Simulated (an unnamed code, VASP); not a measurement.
Two plane-wave programs on MgF2

The input INCAR:

```
PREC = Accurate
ENCUT = 520
EDIFF = 1E-8
ISMEAR = -1
SIGMA = 0.02
LREAL = False
LASPH = True
NELM = 120
ALGO = Normal
ISIF = 2
LWAVE = False
LCHARG = False
GGA = PE
LEFG = True
NBANDS = 25
GGA_COMPAT = False
```

KPOINTS

```
Automatic mesh
0
Gamma
  5 5 7
```

POSCAR

```
MgF2
1.0
    4.6213000000      0.0000000000      0.0000000000
    0.0000000000      4.6213000000      0.0000000000
    0.0000000000      0.0000000000      3.0159000000
Mg F
2 4
Direct
    0.0000000000      0.0000000000      0.0000000000
    0.5000000000      0.5000000000      0.5000000000
    0.3028000000      0.3028000000      0.0000000000
    0.1972000000      0.8028000000      0.5000000000
    0.6972000000      0.6972000000      0.0000000000
    0.8028000000      0.1972000000      0.5000000000
```

Input for the unnamed code:

```yaml
crystal:
  lattice:
    - [4.6213, 0.0, 0.0]
    - [0.0, 4.6213, 0.0]
    - [0.0, 0.0, 3.0159]
  atoms:
    - { symbol: Mg, position: [0.0, 0.0, 0.0] }
    - { symbol: Mg, position: [0.5, 0.5, 0.5] }
    - { symbol: F, position: [0.3028, 0.3028, 0.0] }
    - { symbol: F, position: [0.1972, 0.8028, 0.5] }
    - { symbol: F, position: [0.6972, 0.6972, 0.0] }
    - { symbol: F, position: [0.8028, 0.1972, 0.5] }
kpoints:
  mp_grid: { grid: [5, 5, 7] }
  band_path:
    path:
      - [0.0, 0.0, 0.0]
      - [0.0, 0.5, 0.0]
      - [0.5, 0.5, 0.0]
      - [0.0, 0.0, 0.0]
      - [0.0, 0.0, 0.5]
      - [0.0, 0.5, 0.5]
      - [0.5, 0.5, 0.5]
      - [0.0, 0.0, 0.5]
      - [0.0, 0.5, 0.0]
    npoints: 14
scf:
  occupations: { method: fermi_dirac, width: 0.02 }
hamiltonian:
  xc: pbe
  pseudopotentials: { kind: paw }
output:
  forces: true
  stress: true
  eigenvalues: true
  efg: { contact_densities: true }
  populations: true
  bader: true
  dos: { projected: true, de: 0.2, e_range: [-14, 8] }
  write_density: true
  write_potential: true
  elf: true
  volumetric_format: npy
```

Alike in both runs: task electric field gradients; functional PBE; k mesh 5 × 5 × 7; occupations fermi-dirac, width 0.02 eV; no spin polarisation.

```csv
,VASP,unnamed code
version,VASP 6.6.1,unnamed code
potentials or method,"VASP PAW PBE potentials, release 64 (Mg, F)","PAW with the unnamed code's default frozen-core files, scalar-relativistic"
plane-wave cutoff (eV),520,420
valence electrons in the cell,32,48
```

|  | VASP | unnamed code | unnamed code less VASP |
| --- | --- | --- | --- |
| gap on the k mesh at the Fermi level (eV) | 7.20 | 7.24 | +0.039 |
| pressure (GPa) | 5.4 | 6.2 | +0.87 |
| traceless stress, the component that is largest in VASP (GPa) | 1.30 | 1.33 | +0.032 |
| rms of the force components (eV/Å) | 0.025 | 0.025 | +0.0004 |
| size of Vzz on the site where it differs most (V/Å²) | 47.9 | 48.5 | +0.64 |

Atom by atom the forces differ by 0.000 eV/Å (rms over components). With one functional, cell and mesh, what is left measures potentials, basis and numerics. VASP's potentials hold 32 valence electrons a cell and the unnamed code's 48, so a difference there can come from the potentials and not from the codes.

Cost of the runs:

- unnamed code: 12 s of wall time on 2 threads of an Intel Xeon 6975P-C (Granite Rapids), started by `dft run input.yaml --threads 2 --pin off --max-ram 6144MiB --backend cpu --events-out ev --progress --plain --runs-dir out`.

Each run was timed once on a host shared with other jobs, which can slow it. A run may also have computed things that aren't shown. The unnamed code was a development build.
